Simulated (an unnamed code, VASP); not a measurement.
SiC in VASP and in the unnamed code

```
Si C
1.0
     0.00000    2.16441    2.16441
     2.16441    0.00000    2.16441
     2.16441    2.16441    0.00000
Si C
1 1
Direct
  0.00000 0.00000 0.00000
  0.75000 0.75000 0.75000
```

Alike in both runs: functional LDA; k mesh 12 × 12 × 12; occupations gaussian, width 0.02 eV; no spin polarisation.

The unnamed code relaxed the structure, and its values are those at the end. VASP's run is a single point on that final structure, the one shown.

```csv
,VASP,unnamed code
version,VASP 6.6.1,unnamed code
potentials or method,"VASP PAW LDA potentials, release 64 (Si, C), cutoff 600 eV","scalar-relativistic, plane waves, PAW"
valence electrons in the cell,8,8
```

```csv
,VASP,unnamed code,unnamed code less VASP
gap on the k mesh at the Fermi level (eV),1.29,1.30,+0.013
least direct gap on the mesh (eV),4.52,4.54,+0.017
pressure (GPa),0.3,0.0,-0.25
```

LDA's correlation is that of Perdew and Zunger in VASP and of Perdew and Wang (1992) in the unnamed code.

Cost of the runs:

|  | VASP | unnamed code |
| --- | --- | --- |
| wall time | not given | 2.8 s |
| run on | 1 core | 1 thread |
| processor | Intel Xeon 6975P-C (Granite Rapids) | AMD EPYC 9R45 (Zen 5) |
| launch command | `mpirun -np 1 vasp_std > vasp.out` | `dft run input.yaml --threads 1 --pin off --max-ram 2048MiB --backend cpu --events-out ev --progress --plain --runs-dir out` |

Each time is that of a single run on a host shared with other jobs, which can slow it. The unnamed code's time covers its whole relaxation, of 4 steps. The unnamed code was a development build. These times show the scale of the cost.
